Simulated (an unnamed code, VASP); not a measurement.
# Cu in VASP and in the unnamed code

Contents of INCAR:

```
PREC     = Accurate       # precision mode
ENCUT    = 520            # plane-wave cutoff, eV
EDIFF    = 1E-6           # SCF threshold, eV
ISMEAR   = 0              # smearing method
SIGMA    = 0.1            # smearing width, eV
LREAL    = F              # projectors in reciprocal space
LASPH    = T              # aspherical terms in the spheres
NELM     = 200            # most SCF steps
ALGO     = Normal         # electronic algorithm
ISIF     = 2              # what is computed and relaxed
LWAVE    = F              # write WAVECAR
LCHARG   = F              # write CHGCAR
ISPIN    = 2              # spin polarisation
MAGMOM   = 1              # initial moments
LORBIT   = 11             # projections on sites
LMAXMIX  = 4              # l up to which the mixer works
GGA      = PS             # functional
NBANDS   = 16             # bands
GGA_COMPAT= F
```

KPOINTS

```
Automatic mesh
0
Gamma
  10 10 10
```

The input POSCAR:

```
Cu
1.0
    0.0000000000     -3.9812840000      0.0000000000
    3.9812840000      0.0000000000      0.0000000000
   -1.9906420000      1.9906420000      4.9046240000
Cu
1
Direct
    0.2500000000      0.7500000000      0.5000000000
```

Input for the unnamed code:

```yaml
crystal:
  lattice:
    - [0.0, -3.981284, 0.0]
    - [3.981284, 0.0, 0.0]
    - [-1.990642, 1.990642, 4.904624]
  atoms:
    - { symbol: Cu, position: [0.25, 0.75, 0.5], spin: 1.0 }
magnetization:
  spin_polarized: true
basis:
  ecutwfc: 500
  fft_grid_basis: typed
kpoints:
  mp_grid: { grid: [10, 10, 10] }
hamiltonian:
  xc: pbesol
  pseudopotentials: { kind: paw }
scf:
  occupations: { method: gaussian, width: 0.1 }
output:
  forces: true
  stress: true
  eigenvalues: true
  bader: true
  write_density: true
  volumetric_format: npy
  populations: true
```

Alike in both runs: task single point; functional PBEsol; k mesh 10 × 10 × 10; occupations gaussian, width 0.1 eV; collinear spin.

```csv
,VASP,unnamed code
version,VASP 6.6.1,unnamed code
potentials or method,"VASP PAW PBE potentials, release 64 (Cu)","scalar-relativistic, plane waves, PAW"
plane-wave cutoff (eV),520,500
valence electrons in the cell,11,19
```

```tsv
	VASP	unnamed code	unnamed code less VASP
gap on the k mesh at the Fermi level (eV)	none	none	-
net moment per atom (μB)	0.00	0.00	-0.001
```

VASP's potentials were made for PBE, not for PBEsol. A gap of «none» marks a metal or a gap that the smearing closes. VASP's potentials hold 11 valence electrons a cell and the unnamed code's 19, so a difference there can come from the potentials and not from the codes. The unnamed code's warnings: seeded moment not kept.

Cost of the runs:

|  | VASP | unnamed code |
| --- | --- | --- |
| wall time | not given | 27 s |
| run on | 1 core | 2 threads |
| processor | virtual AMD Turin | Arm Neoverse N1 |
| launch command | `mpirun -np 1 vasp_std > vasp.out` | `dft run input.yaml --threads 2 --pin off --max-ram 4096MiB --backend cpu --events-out ev --progress --plain --runs-dir out` |

Each time is that of a single run on a host shared with other jobs, which can slow it. A time includes anything else that the run computed. The unnamed code was a development build.
